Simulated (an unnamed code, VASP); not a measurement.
## One calculation of In, two programs

```
In
1.0
     1.87342   -5.94288    0.00000
     1.87342    5.94288    0.00000
     0.00000    0.00000    4.95806
In
4
Cartesian
  1.8734 4.7781 4.5118
  1.8734 -1.1648 2.9253
  1.8734 -4.7781 0.4462
  1.8734 1.1648 2.0328
```

Alike in both runs: task single point; functional PBE; k mesh 6 × 6 × 4; occupations gaussian, width 0.1 eV; no spin polarisation.

|  | VASP | unnamed code |
| --- | --- | --- |
| version | VASP 6.6.1 | unnamed code |
| potentials or method | VASP PAW PBE potentials, release 64 (In_d) | scalar-relativistic, plane waves, PAW |
| plane-wave cutoff (eV) | 520 | 420 |
| valence electrons in the cell | 52 | 52 |

```csv
,VASP,unnamed code,unnamed code less VASP
gap on the k mesh at the Fermi level (eV),none,none,-
pressure (GPa),23.5,23.4,-0.10
"traceless stress, the component that is largest in VASP (GPa)",6.52,6.44,-0.083
rms of the force components (eV/Å),2.752,2.741,-0.0111
```

Atom by atom the forces differ by 0.011 eV/Å (rms over components). A gap of «none» marks a metal or a gap that the smearing closes. The functional is the same, so the differences come from potentials, cutoffs and numerics.
